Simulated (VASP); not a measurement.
A run of VASP 6.6.1 is set up as follows.

File INCAR:

```
  PREC = Accurate
  ENCUT = 600
  EDIFF = 1E-6
  ISMEAR = -1
  SIGMA = 0.0194
  LREAL = F
  LASPH = T
  NELM = 120
  ALGO = Normal
  ISIF = 2
  LWAVE = F
  LCHARG = F
  GGA = RP
  NBANDS = 81
  GGA_COMPAT = F
```

KPOINTS

```
Automatic mesh
0
Gamma
  3 3 3
  0.5 0 0
```

POSCAR

```
Rb2ZrMnO4
1.0
    5.7416720000     -0.0063760000     -0.0262760000
   -0.0064560000      5.8271900000     -0.0082670000
   -0.3346440000     -0.0106460000      7.7024590000
Rb Mn Zr O
4 2 2 8
Direct
    0.3039420000      0.2685850000      0.4977920000
    0.7123160000      0.7428890000      0.5080820000
    0.8368900000      0.2677200000      0.8091790000
    0.1068460000      0.7465880000      0.1663040000
    0.7737290000      0.2482360000      0.2654960000
    0.2039160000      0.7527640000      0.7482770000
    0.3550890000      0.2590090000      0.0446090000
    0.6429110000      0.7380650000      0.9784440000
    0.8203410000      0.2261470000      0.4851870000
    0.2001870000      0.7433660000      0.5134050000
    0.0664030000      0.2602100000      0.1455500000
    0.9213470000      0.7563460000      0.8103450000
    0.6232150000      0.0114020000      0.1908200000
    0.3564230000      0.5260270000      0.8164660000
    0.3758260000      0.9939280000      0.8050080000
    0.6413160000      0.4880760000      0.1812470000
```

Potentials or basis: VASP PAW PBE potentials, release 64 (Rb_sv, Mn_pv, Zr_sv, O).

The run is started by

```console
$ cat potpaw_PBE.64/Rb_sv/POTCAR potpaw_PBE.64/Mn_pv/POTCAR potpaw_PBE.64/Zr_sv/POTCAR potpaw_PBE.64/O/POTCAR > POTCAR
$ mpirun -np 1 vasp_std > vasp.out
```

Question: Predict the largest force.

Answer: 5.668 eV/Å.

Question: Estimate the band gap on the k mesh.

Answer: Zero (bands 67 and 68 overlap by 0.04 eV).

Question: Predict the pressure.

Answer: 10.4 GPa.

Stress tensor (GPa, compression positive):
```
11.32 -1.35  1.52
-1.35 12.59 -1.16
 1.52 -1.16  7.41
```

Caveat: the k points lie up to 0.37 Å⁻¹ apart; the PAW data sets were made with another functional, which shifts forces and pressure a little; the run has no spin polarisation; semilocal functionals often make such compounds metallic where correlation or magnetic order opens a gap, which also shifts bond lengths. Spin polarisation is off, so any magnetic state and its effect on volume and gap are missing.

The RPBE single point behind this (16 atoms in its input) took 20 min (wall time) on one MPI rank of Intel Xeon 8259CL. The host was shared with other jobs, which can slow a run.
